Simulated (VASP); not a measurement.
# V (Im-3m) in VASP: a series of runs, part 2 of 2

VASP 6.6.1. Earlier steps stand in the parts before.

## (3) Relaxation of cell and atoms, r2SCAN

This run uses another cell than the first one, of 13.83 Å³/atom.

Contents of POSCAR:

```
V
1.0
   -1.5120000000      1.5120000000      1.5120000000
    1.5120000000     -1.5120000000      1.5120000000
    1.5120000000      1.5120000000     -1.5120000000
V
1
Direct
    0.0000000000      0.0000000000      0.0000000000
```

Contents of INCAR.step1:

```
SYSTEM = V
PREC = Accurate ; ENCUT = 550
ISMEAR = -1 ; SIGMA = 0.05
LREAL = .FALSE. ; LASPH = .TRUE.
NELM = 120 ; GGA = PE
ALGO = Normal ; EDIFF = 1E-5
LWAVE = .TRUE. ; LCHARG = .FALSE.
GGA_COMPAT = .FALSE. ; IBRION = 2
ISIF = 3 ; EDIFFG = -0.005
NELMIN = 4 ; NSW = 100
```

Contents of INCAR.step2:

```
SYSTEM = V
PREC = Accurate ; ENCUT = 550
EDIFF = 1E-7 ; ISMEAR = -1
SIGMA = 0.05 ; LREAL = .FALSE.
LASPH = .TRUE. ; NELM = 120
ALGO = Normal ; ISIF = 3
LWAVE = .FALSE. ; LCHARG = .FALSE.
METAGGA = R2SCAN ; LMIXTAU = .TRUE.
IBRION = 2 ; NSW = 80
EDIFFG = -0.01 ; ISTART = 1
GGA_COMPAT = .FALSE. ; NELMIN = 4
```

Contents of KPOINTS:

```
Automatic mesh
0
G
  18 18 18
  0 0 0
```

Potentials or basis: VASP PAW PBE potentials, release 64 (V_sv).

On the command line:

```
$ cat potpaw_PBE.64/V_sv/POTCAR > POTCAR
$ cp INCAR.step1 INCAR
$ mpirun -np 1 vasp_std > vasp.out
$ cp INCAR.step2 INCAR
$ mpirun -np 1 vasp_std > vasp.out
```

OUTCAR:

```text
SYSTEM = V
   PREC = Accurate
   ENCUT = 550
   EDIFF = 1E-7
   ISMEAR = -1
   LREAL = .FALSE.
   LASPH = .TRUE.
   NELM = 120
   ISIF = 3
   METAGGA = R2SCAN
   IBRION = 2
   NSW = 80
   EDIFFG = -0.01
   ISTART = 1
   NELMIN = 4

 ion  position               nearest neighbor table
   1  0.000  0.000  0.000-

  LATTYP: Found a body centered cubic cell.
 ALAT       =     3.0240000000

  Lattice vectors:

 A1 = (  -1.5120000000,   1.5120000000,   1.5120000000)
 A2 = (   1.5120000000,  -1.5120000000,   1.5120000000)
 A3 = (   1.5120000000,   1.5120000000,  -1.5120000000)

Analysis of symmetry for initial positions (statically):
=====================================================================
 Subroutine PRICEL returns:
 Original cell was already a primitive cell.

 Routine SETGRP: Setting up the symmetry group for a
 body centered cubic supercell.

 Subroutine GETGRP returns: Found 48 space group operations
 (whereof 48 operations were pure point group operations)
 out of a pool of 48 trial point group operations.

The static configuration has the point symmetry O_h .

Analysis of symmetry for dynamics (positions and initial velocities):
=====================================================================
 Subroutine PRICEL returns:
[... 162 lines left out ...]
  -------------------------------------------------------------------------------------
  Total       -0.5952722     -0.5952722     -0.5952722      0.0000000      0.0000000      0.0000000
  in kB      -68.9780313    -68.9780313    -68.9780313      0.0000000      0.0000000      0.0000000
  external PRESSURE =     -68.9780313 kB  Pullay stress =       0.0000000 kB
[... 22 lines left out ...]
--------------------------------------- Ionic step        2  -------------------------------------------

 number of electron      13.0000010 magnetization

 E-fermi :  10.4583     XC(G=0): -14.4418

 val. band max:       10.4562419459   @ k =   0.1667   0.0000   0.0000
 cond. band min:      10.4592471738   @ k =   0.1111   0.0556   0.0556
 fundamental gap:      0.0030052279
 Fermi energy:        10.4583045586

 k-point     1 :       0.0000    0.0000    0.0000
  band No.  band energies     occupation
      1     -55.7866      2.00000
      2     -27.8260      2.00000
      3     -27.8260      2.00000
      4     -27.8260      2.00000
      5       3.2662      2.00000
      6      10.9521      0.00010
      7      10.9521      0.00010
      8      10.9521      0.00010
      9      13.2956      0.00000
     10      13.2956      0.00000
[... 333 lines left out ...]
--------------------------------------- Ionic step        3  -------------------------------------------

 number of electron      12.9999991 magnetization

 Free energy of the ion-electron system (eV)
  ---------------------------------------------------
  ext. energy  EPLUGINS =         0.00000000
  ---------------------------------------------------
  free energy    TOTEN  =       -14.13553703 eV

  energy without entropy =      -14.12168791  energy(sigma->0) =      -14.12861247

 E-fermi :   9.8191     XC(G=0): -14.1385

 val. band max:        9.8149698451   @ k =  -0.3889   0.5000   0.1667
 cond. band min:       9.8412589572   @ k =   0.1667   0.0000   0.0000
 fundamental gap:      0.0262891121
 Fermi energy:         9.8190688098

 k-point     1 :       0.0000    0.0000    0.0000
  band No.  band energies     occupation
      1     -56.4864      2.00000
      2     -28.6171      2.00000
      3     -28.6171      2.00000
      4     -28.6171      2.00000
      5       2.7260      2.00000
      6      10.3024      0.00013
      7      10.3024      0.00013
      8      10.3024      0.00013
      9      12.5154      0.00000
     10      12.5154      0.00000
[... 327 lines left out ...]
  FREE ENERGIE OF THE ION-ELECTRON SYSTEM (eV)
  ---------------------------------------------------
  free  energy   TOTEN  =       -14.1355370259 eV

  energy  without entropy=      -14.1216879128  energy(sigma->0) =      -14.12861247

 reached required accuracy - stopping structural energy minimisation
```

OUTCAR.step1:

```text
SYSTEM = V
   PREC = Accurate
   ENCUT = 550
   ISMEAR = -1
   LREAL = .FALSE.
   LASPH = .TRUE.
   NELM = 120
   GGA = PE
   EDIFF = 1E-5
   IBRION = 2
   ISIF = 3
   EDIFFG = -0.005
   NELMIN = 4
[... 593 lines left out ...]

 k-point     1 :       0.0000    0.0000    0.0000
  band No.  band energies     occupation
      1     -54.0096      2.00000
      2     -27.3106      2.00000
      3     -27.3106      2.00000
      4     -27.3106      2.00000
      5       3.1197      2.00000
      6      10.1208      0.00056
      7      10.1208      0.00056
      8      10.1208      0.00056
      9      12.1304      0.00000
     10      12.1304      0.00000
[... 327 lines left out ...]
  FREE ENERGIE OF THE ION-ELECTRON SYSTEM (eV)
  ---------------------------------------------------
  free  energy   TOTEN  =        -8.9993702051 eV

  energy  without entropy=       -8.9847187638  energy(sigma->0) =       -8.99204448

 reached required accuracy - stopping structural energy minimisation
```

OSZICAR.step1:

```text
N       E                     dE             d eps       ncg     rms          rms(c)
DAV:   1     0.896870247957E+02    0.89687E+02   -0.74648E+03  3908   0.146E+03
[... 19 lines left out ...]
       N       E                     dE             d eps       ncg     rms          rms(c)
DAV:   1    -0.919530491505E+01   -0.20255E+00   -0.40814E+00  3900   0.363E+01    0.466E+00
DAV:   2    -0.900242263109E+01    0.19288E+00   -0.92758E-01  3910   0.138E+01    0.933E-01
DAV:   3    -0.900020250359E+01    0.22201E-02   -0.39393E-03  3900   0.101E+00    0.477E-01
DAV:   4    -0.899935965734E+01    0.84285E-03   -0.19925E-03  3904   0.642E-01    0.395E-02
DAV:   5    -0.899937062335E+01   -0.10966E-04   -0.35537E-05  3756   0.870E-02    0.121E-02
DAV:   6    -0.899937020513E+01    0.41822E-06   -0.44618E-06  1950   0.302E-02
   3 F= -.89993702E+01 E0= -.89920445E+01  d E =-.508703E-02
```

Wall time 6.3 min (1 thread of Intel Xeon 8481C, shared host); peak memory 0.16 GiB.

Results:

* Free energy: -14.1355 eV
* Relaxed volume: 13.31 Å³/atom
* Relaxed cell: a = 2.586 Å, b = 2.586 Å, c = 2.586 Å, α = 109.47°, β = 109.47°, γ = 109.47°
* Space group after relaxing (to 0.1 Å): Im-3m (No. 229)
* Energy gained by relaxing: 11.6 meV/atom
* Ionic steps: 3
* Pressure after relaxing: -0.1 GPa
* Band gap on the k mesh: zero (an odd number of electrons rules out a gap without spin polarisation)

Step by step:
| step | energy change (eV) | largest force (eV/Å) | pressure (GPa) | volume (Å³) |
| --- | --- | --- | --- | --- |
| 1 | 0.0000 | 0.0000 | -6.90 | 13.83 |
| 2 | 0.0081 | 0.0000 | 10.33 | 12.67 |
| 3 | -0.0116 | 0.0000 | -0.10 | 13.31 |

Final structure:
```
CELL_PARAMETERS angstrom
-1.49291 1.49291 1.49291
1.49291 -1.49291 1.49291
1.49291 1.49291 -1.49291
ATOMIC_POSITIONS crystal
V 0.00000 0.00000 0.00000
```

Caveat: the PAW data sets were made with another functional, which shifts forces and pressure a little.

The gap in the log of VASP goes by the Fermi energy; the results here count the filled bands.